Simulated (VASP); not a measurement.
LiNbO3, 20 atoms in the cell. It takes space group R3 (No. 146, trigonal). Conventional cell: a = 5.190 Å, b = 5.190 Å, c = 27.133 Å, α = 90.00°, β = 90.00°, γ = 120.00°. Li (site symmetry 3) has 6 O at 2.08 to 2.27 Å within 2.8 Å. Li (site symmetry 3) has 6 O at 2.08 to 2.27 Å within 2.8 Å. Within 2.8 Å of Li (site symmetry 3) lie 6 O at 2.08 to 2.27 Å. Li (site symmetry 3) has 6 O at 2.06 to 2.08 Å and 1 Nb at 2.77 Å within 2.8 Å. Nb (site symmetry 3) has 6 O at 1.88 to 2.16 Å within 2.5 Å. Within 2.5 Å of Nb (site symmetry 3) lie 6 O at 1.88 to 2.16 Å. Nb (site symmetry 3) has 6 O at 1.76 to 2.16 Å within 2.3 Å. Within 2.5 Å of Nb (site symmetry 3) lie 6 O at 1.88 to 2.16 Å.  This cell differs from its parent crystal: the distance across one plane changed.

```yaml
Program: VASP 6.6.1
Task: single point
Functional: PBE
Potentials_or_basis: VASP PAW PBE potentials, release 64 (Li_sv, Nb_sv, O)
Cutoff: 520 eV
k_mesh: 5 × 5 × 3
Occupations: gaussian, width 0.05 eV
Spin: no spin polarisation
Dipole_correction: no
Further_INCAR_settings: LREAL = Auto; ALGO = Normal; EDIFF = 1e-06; NBANDS = 84; ISYM = 0
```

Potentials or basis: VASP PAW PBE potentials, release 64 (Li_sv, Nb_sv, O).

Launch:

```console
$ cat potpaw_PBE.64/Li_sv/POTCAR potpaw_PBE.64/Nb_sv/POTCAR potpaw_PBE.64/O/POTCAR > POTCAR
$ mpirun -np 1 vasp_std > vasp.out
```

Hardware: 1 thread of AMD EPYC 9R45 96-Core Processor (Zen 5), on a shared host.

**Question.** Estimate the wall time of this run.

**Answer.** Run time: 17 min on 1 thread of AMD EPYC 9R45 96-Core Processor (Zen 5) (shared host), peak memory 0.55 GiB. Counts: scf iterations 16, k points 38.
